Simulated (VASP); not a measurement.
A run of VASP 6.6.1 is set up as follows.

INCAR

```
PREC = Accurate ; ENCUT = 500
EDIFF = 1E-6 ; ISMEAR = 0
SIGMA = 0.15 ; LREAL = F
LASPH = T ; NELM = 120
ALGO = Normal ; ISIF = 2
LWAVE = F ; LCHARG = F
GGA = PS ; IVDW = 12
NBANDS = 38 ; GGA_COMPAT = F
```

File KPOINTS:

```
regular mesh
0
Gamma
  8 6 6
```

POSCAR

```
InSb3
1.0
   -4.6518153976      0.0000000000      0.0000000000
    0.0000000000      4.6518153976      4.6518153976
    0.0000000000      4.6518153976     -4.6518153976
In Sb
2 6
Direct
    0.0000000000     -0.0332933383      0.0332933383
    0.0000000000      0.5332933383      0.4667066617
    0.5000000000      0.2373705220      0.7373705220
    0.5000000000      0.7626294780      0.2626294780
    0.0000000000      0.4656048260     -0.0343951740
    0.0000000000      0.0343951740      0.5343951740
    0.5000000000      0.2626294780      0.2373705220
    0.5000000000      0.7373705220      0.7626294780
```

Potentials or basis: VASP PAW PBE potentials, release 64 (In_d, Sb).

Launch:

```sh
$ cat potpaw_PBE.64/In_d/POTCAR potpaw_PBE.64/Sb/POTCAR > POTCAR
$ mpirun -np 1 vasp_std > vasp.out
```

Estimate the largest force.

0.335 eV/Å.

What does it give for the band gap on the k mesh?

Zero (bands 28 and 29 overlap by 1.80 eV).

What does it give for the dispersion energy per atom?

-0.499 eV.

Stress tensor (GPa, compression positive):
```
 1.52  0.00  0.00
 0.00  0.48  0.00
 0.00  0.00 -0.59
```

Caveat: the cell differs from its parent crystal (atoms displaced along several vibrational modes); the PAW data sets were made with another functional, which shifts forces and pressure a little; spin-orbit coupling is left out, which moves the levels of the heavy elements.

Timing: the PBEsol+D3(BJ) single point behind this (8 atoms in its input) took 7.7 min of wall time on one MPI rank of virtual AMD Turin. The host was shared with other jobs.
